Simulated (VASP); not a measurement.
Wanted: the native input for a VASP 6.6.1 run.

| Item | Value |
| --- | --- |
| Task | single point |
| Functional | r2SCAN |
| Potentials or basis | VASP PAW PBE potentials, release 64 (Bi_d) |
| Cutoff | 520 eV |
| k mesh | 15 × 15 × 4 |
| Occupations | gaussian, width 0.1 eV |
| Spin | no spin polarisation |
| Dipole correction | no |
| Further INCAR settings | ALGO = Normal; EDIFF = 1e-06; NBANDS = 38 |

The system is Bi.

```
Bi
1.0
     3.50126    0.00000    0.00000
    -1.75063    3.03218    0.00000
     0.00000    0.00000   11.75436
Bi
4
Direct
  0.00000 0.00000 0.00000
  0.00000 0.00000 0.50000
  0.33333 0.66667 0.75000
  0.66667 0.33333 0.25000
```

This isn't the form of Bi at room conditions, which is rhombohedral.

The input as run:

POSCAR

```
Bi
1.0
    3.5012582272      0.0000000000      0.0000000000
   -1.7506291136      3.0321785700      0.0000000000
    0.0000000000      0.0000000000     11.7543612800
Bi
4
Direct
    0.0000000000      0.0000000000      0.0000000000
    0.0000000000      0.0000000000      0.5000000000
    0.3333333333      0.6666666667      0.7500000000
    0.6666666667      0.3333333333      0.2500000000
```

INCAR.step1

```
ALGO = Normal
EDIFF = 1E-4
ENCUT = 520
GGA = PE
ISMEAR = 0
LASPH = T
LCHARG = F
LREAL = F
LWAVE = T
NBANDS = 38
NELM = 60
PREC = Accurate
SIGMA = 0.1
```

INCAR.step2

```
ALGO = Normal
EDIFF = 1E-6
ENCUT = 520
ISIF = 2
ISMEAR = 0
ISTART = 1
LASPH = T
LCHARG = F
LMIXTAU = T
LREAL = F
LWAVE = F
METAGGA = R2SCAN
NBANDS = 38
NELM = 60
PREC = Accurate
SIGMA = 0.1
```

KPOINTS

```
k-points
0
Gamma
  15 15 4
```

Potentials or basis: VASP PAW PBE potentials, release 64 (Bi_d).

The run is started by

```bash
$ cat potpaw_PBE.64/Bi_d/POTCAR > POTCAR
$ cp INCAR.step1 INCAR
$ mpirun -np 1 vasp_std > vasp.out
$ cp INCAR.step2 INCAR
$ mpirun -np 1 vasp_std > vasp.out
```

Results of the run:

```
Pressure               : 0.0 GPa
Band gap on the k mesh : zero (bands 30 and 31 overlap by 6.86 eV)
```

Caveat: the PAW data sets were made with another functional, which shifts forces and pressure a little; spin-orbit coupling is left out, which moves the levels of the heavy elements.

It took 21 min on 1 thread of Intel(R) Xeon(R) Platinum 8488C (Sapphire Rapids) (shared host), peak memory 0.45 GiB.
